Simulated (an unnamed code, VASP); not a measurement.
NiSb in VASP and in the unnamed code

```xyz
4
Lattice="3.9280 0.0000 0.0000 -1.9640 3.4017 0.0000 0.0000 0.0000 5.1200" Properties=species:S:1:pos:R:3 pbc="T T T"
Sb    1.9640    1.1339    3.8400
Sb    0.0000    2.2678    1.2800
Ni    0.0000    0.0000    2.5600
Ni    0.0000    0.0000    0.0000
```

Alike in both runs: task single point; functional PBE; k mesh 7 × 7 × 5; occupations fermi-dirac, width 0.05 eV; collinear spin; fixed moment 0.5 μB.

|  | VASP | unnamed code |
| --- | --- | --- |
| version | VASP 6.6.1 | unnamed code |
| potentials or method | VASP PAW PBE potentials, release 64 (Sb_d_GW, Ni_sv_GW) | unnamed-code PAW |
| plane-wave cutoff (eV) | 690 | 420 |
| valence electrons in the cell | 66 | 66 |

VASP gave:

```
pressure (GPa)                                                : 4.1
traceless stress, the component that is largest in VASP (GPa) : -1.11
net moment per atom (μB)                                      : 0.13
size of the moment on the site where the two differ most (μB) : 0.05
```

Problem. What did the unnamed code give for the same quantities?

Solution. Pressure (GPa): 4.2; traceless stress, the component that is largest in VASP (GPa): -1.11; net moment per atom (μB): 0.13; size of the moment on the site where the two differ most (μB): 0.03.

Site moments also hang on the region over which each program counts them. The functional is the same, so the differences come from potentials, cutoffs and numerics.

Neither program's run includes spin-orbit coupling.

Run times:

- unnamed code: 5.3 s of wall time on 2 threads of an Arm Neoverse V2, started by `dft run input.yaml --threads 2 --pin off --max-ram 5632MiB --backend cpu --events-out ev --progress --plain --runs-dir out`.

Each time is that of a single run on a host shared with other jobs, which can slow it. A run may also have computed things that aren't shown. The unnamed code was a development build.
